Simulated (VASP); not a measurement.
Input of a VASP 6.6.1 run:

Contents of INCAR:

```
  PREC = Accurate
  ENCUT = 520
  EDIFF = 1E-6
  ISMEAR = -1
  SIGMA = 0.05
  LREAL = False
  LASPH = True
  NELM = 150
  ALGO = Normal
  ISIF = 2
  LWAVE = False
  LCHARG = False
  ISPIN = 2
  MAGMOM = 2 2
  LORBIT = 11
  LMAXMIX = 4
  GGA = PE
  NBANDS = 21
  ISYM = 0
```

The input KPOINTS:

```
Automatic mesh
0
Gamma
  8 13 10
```

POSCAR

```
Ni
1.0
   -1.7673500000     -3.5347000000     -1.7673500000
   -1.7673500000      0.0000000000     -1.7673500000
    1.7673500000      0.0000000000     -1.7673500000
Ni
2
Direct
    0.0000000000      0.0000000000      0.0000000000
    0.5000000000      0.0000000000      0.5000000000
```

Potentials or basis: VASP PAW PBE potentials, release 64 (Ni).

The run is started by

```console
$ cat potpaw_PBE.64/Ni/POTCAR > POTCAR
$ mpirun -np 1 vasp_std > vasp.out
```

Problem. Predict the net moment.

Solution. 1.31 μB per cell.

Problem. Estimate the site moments.

Solution. Ni +0.67 μB.

Problem. What does it give for the pressure?

Solution. -2.6 GPa.

Stress tensor (GPa, compression positive):
```
-2.62  0.01 -0.19
 0.01 -2.52  0.01
-0.19  0.01 -2.62
```

Cost: the PBE single point behind this (2 atoms in its input) took 2.2 min on one MPI rank of Intel Xeon 6975P-C (Granite Rapids). The host was shared with other jobs, which can slow a run.
